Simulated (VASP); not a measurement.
WS2, 3 atoms in the cell. Symmetry: R3m, No. 160, trigonal system. Conventional cell: a = 3.063 Å, b = 3.063 Å, c = 17.804 Å, α = 90.00°, β = 90.00°, γ = 120.00°. W (site symmetry 3m) has 6 S at 2.28 to 2.39 Å within 3.0 Å. S (site symmetry 3m) has 3 W at 2.39 Å and 7 S at 3.05 to 3.06 Å within 3.2 Å. Within 3.0 Å of S (site symmetry 3m) lie 3 W at 2.28 Å. 

| Quantity | Value |
| --- | --- |
| Program | VASP 6.6.1 |
| Task | single point |
| Functional | PBE |
| Potentials or basis | VASP PAW PBE potentials, release 64 (W_sv, S) |
| Cutoff | 500 eV |
| k mesh | 3 × 3 × 3 |
| Occupations | gaussian, width 0.01 eV |
| Spin | no spin polarisation |
| Dipole correction | no |
| Further INCAR settings | ALGO = Normal; EDIFF = 1e-06; NBANDS = 20 |

Potentials or basis: VASP PAW PBE potentials, release 64 (W_sv, S).

The run is started by

```sh
$ cat potpaw_PBE.64/W_sv/POTCAR potpaw_PBE.64/S/POTCAR > POTCAR
$ mpirun -np 1 vasp_std > vasp.out
```

Hardware: 1 thread of AMD EPYC 7R43 64-Core Processor (Zen 3), on a shared host.

Estimate the wall time of this run.

Run time: 30 s on 1 thread of AMD EPYC 7R43 64-Core Processor (Zen 3), on a shared host, peak memory 0.26 GiB. Counts: scf iterations 14, k points 6.
